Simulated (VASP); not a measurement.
Input of a VASP 6.6.1 run:

File INCAR:

```
SYSTEM = SiC
PREC = Accurate
ENCUT = 600
EDIFF = 1E-6
ISMEAR = 0
SIGMA = 0.01
LREAL = .False.
LASPH = .True.
NELM = 120
ALGO = Normal
ISIF = 2
LWAVE = .False.
LCHARG = .True.
GGA = PS
LELF = .True.
LVHAR = .True.
NBANDS = 16
GGA_COMPAT = .False.
```

File KPOINTS:

```
regular mesh
0
Gamma
  8 8 6
  0 0 0
```

POSCAR

```
SiC
1.0
    3.0757714184     -0.0076894286     -0.0076894286
   -1.5445449497      2.6675408989     -0.0028145262
   -0.0126188426     -0.0126188426      5.0475370447
Si C
2 2
Direct
    0.3338127381      0.6669602316      0.0045901940
    0.6669893803      0.3336270091      0.5045876691
    0.3336931162      0.6663796090      0.3804139322
    0.6655047654      0.3330331503      0.8804082048
```

Potentials or basis: VASP PAW PBE potentials, release 64 (Si, C).

The run is started by

```bash
$ cat potpaw_PBE.64/Si/POTCAR potpaw_PBE.64/C/POTCAR > POTCAR
$ mpirun -np 1 vasp_std > vasp.out
```

(1) What does it give for the band gap on the k mesh?

(2) Estimate the pressure.

Results:

(1) 2.34 eV (least direct gap 3.83 eV).

(2) 0.3 GPa.

Caveat: the cell differs from its parent crystal (equal xy, yz and zx engineering shears of -0.5 %); the PAW data sets were made with another functional, which shifts forces and pressure a little.

Time and hardware: the PBEsol single point behind this (4 atoms in its input) took 2.7 min of wall time on one MPI rank of Intel Xeon 8259CL. The host was shared with other jobs, which can slow a run.
